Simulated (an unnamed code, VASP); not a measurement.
**W: VASP beside the unnamed code**

INCAR

```
SYSTEM = W
ALGO = Normal
DIPOL = 0.5 0.5 0.500
EDIFF = 1E-7
ENCUT = 520
GGA = PS
IDIPOL = 3
ISIF = 2
ISMEAR = 0
LASPH = .True.
LCHARG = .True.
LDIPOL = .True.
LELF = .True.
LREAL = .False.
LVACPOTAV = .True.
LVHAR = .True.
LWAVE = .False.
NBANDS = 43
NELM = 60
PREC = Accurate
SIGMA = 0.1
```

KPOINTS

```
k-points
0
Gamma
  12 12 1
  0 0 0
```

Contents of POSCAR:

```
W
1.0
    2.8270069242      0.0000000000      0.0000000000
   -1.4135034621      2.4482598130      0.0000000000
    0.0000000000      0.0000000000     24.2329659515
W
5
Direct
    0.6666666667      0.3333333333      0.3094957512
    0.3333333333      0.6666666667      0.4047478756
    0.0000000000      0.0000000000      0.5000000000
    0.6666666667      0.3333333333      0.5952521244
    0.3333333333      0.6666666667      0.6905042488
```

Input for the unnamed code:

```yaml
crystal:
  lattice:
    - [2.8270069242, 0.0, 0.0]
    - [-1.4135034621, 2.448259813, 0.0]
    - [0.0, 0.0, 24.2329659515]
  atoms:
    - { symbol: W, position: [0.6666666667, 0.3333333333, 0.3094957512] }
    - { symbol: W, position: [0.3333333333, 0.6666666667, 0.4047478756] }
    - { symbol: W, position: [0.0, 0.0, 0.5] }
    - { symbol: W, position: [0.6666666667, 0.3333333333, 0.5952521244] }
    - { symbol: W, position: [0.3333333333, 0.6666666667, 0.6905042488] }
basis:
  ecutwfc: 420
kpoints:
  mp_grid: { grid: [12, 12, 1] }
hamiltonian:
  xc: pbesol
scf:
  occupations: { method: gaussian, width: 0.1 }
  mixing: { preconditioner: none, beta: 0.7 }
  max_iter: 85
output:
  forces: true
  stress: true
  eigenvalues: true
efield:
  axis: 3
  dipole_correction: true
  ramp_width: 0.04
```

Alike in both runs: task single point; functional PBEsol; k mesh 12 × 12 × 1; occupations gaussian, width 0.1 eV; no spin polarisation.

|  | VASP | unnamed code |
| --- | --- | --- |
| version | VASP 6.6.1 | unnamed code |
| potentials or method | VASP PAW PBE potentials, release 64 (W_sv) | scalar-relativistic, plane waves, PAW |
| plane-wave cutoff (eV) | 520 | 420 |
| valence electrons in the cell | 70 | 70 |

The unnamed code gave:

```
gap on the k mesh at the Fermi level (eV)  : none
rms of the force components (eV/Å)         : 0.111
work function, face that differs most (eV) : 5.11
```

Problem. Estimate VASP's values.

Solution. gap on the k mesh at the Fermi level (eV): none; rms of the force components (eV/Å): 0.117; work function, face that differs most (eV): 5.12.

VASP's potentials were made for PBE, not for PBEsol. Atom by atom the forces differ by 0.011 eV/Å (rms over components). A gap of «none» marks a metal or a gap that the smearing closes. The unnamed code's warnings: vacuum below fermi.

Neither program's run includes spin-orbit coupling.

Cost of the runs:

|  | VASP | unnamed code |
| --- | --- | --- |
| wall time | not given | 27 s |
| run on | 1 core | 1 thread |
| processor | AMD EPYC 9R45 (Zen 5) | Intel Xeon Platinum 8259CL (Skylake/Cascade Lake) |
| launch command | `mpirun -np 1 vasp_std > vasp.out` | `dft run input.yaml --threads 1 --pin off --max-ram 2560MiB --backend cpu --events-out ev --progress --plain --runs-dir out` |

Each run was timed once on a shared host, so it is rough. A time includes anything else that the run computed. The unnamed code was a development build. These times show the scale of the cost.
